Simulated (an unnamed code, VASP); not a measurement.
# Cu16F in VASP and in the unnamed code

```xyz
17
Lattice="5.1053 0.0000 0.0000 0.0000 5.1053 0.0000 0.0000 0.0000 21.9150" Properties=species:S:1:pos:R:3 pbc="T T T"
Cu    1.2763    1.2763    2.5000
Cu    3.8290    1.2763    2.5000
Cu    1.2763    3.8290    2.5000
Cu    3.8290    3.8290    2.5000
Cu    0.0000    0.0000    4.3050
Cu    2.5527    0.0000    4.3050
Cu    0.0000    2.5527    4.3050
Cu    2.5527    2.5527    4.3050
Cu    1.2683    1.2763    6.0765
Cu    3.8365    1.2764    6.0762
Cu    1.2470    3.8291    6.0960
Cu    3.8576    3.8290    6.0956
Cu    0.0001   -0.0383    7.8976
Cu    2.5524   -0.0125    7.7724
Cu   -0.0008    2.5916    7.8976
Cu    2.5517    2.5651    7.7723
F    -0.0087    1.2767    9.3576
```

Alike in both runs: task single point; functional PBE; dispersion D3(BJ); k mesh 2 × 2 × 1; occupations methfessel-paxton of order 1, width 0.1 eV; no spin polarisation.

```csv
,VASP,unnamed code
version,VASP 6.6.1,unnamed code
potentials or method,"VASP PAW PBE potentials, release 64 (Cu, F)","scalar-relativistic, plane waves, PAW"
plane-wave cutoff (eV),520,420
valence electrons in the cell,183,311
```

```csv
,VASP,unnamed code,unnamed code less VASP
rms of the force components (eV/Å),0.125,0.125,+0.0006
```

Atom by atom the forces differ by 0.018 eV/Å (rms over components). VASP's potentials hold 183 valence electrons a cell and the unnamed code's 311, so a difference there can come from the potentials and not from the codes.

The k mesh is coarse, so the values compare programs but aren't converged.

Run times:

|  | VASP | unnamed code |
| --- | --- | --- |
| wall time | not given | 3.9 s |
| run on | 1 core | 4 threads |
| processor | virtual AMD Turin | Intel Xeon 6975P-C (Granite Rapids) |
| launch command | `mpirun -np 1 vasp_std > vasp.out` | `dft run input.yaml --threads 4 --pin off --max-ram 8192MiB --backend cpu --events-out ev --progress --plain --runs-dir out` |

Each time is that of a single run on a host shared with other jobs, which can slow it. A time includes anything else that the run computed. The unnamed code was a development build.
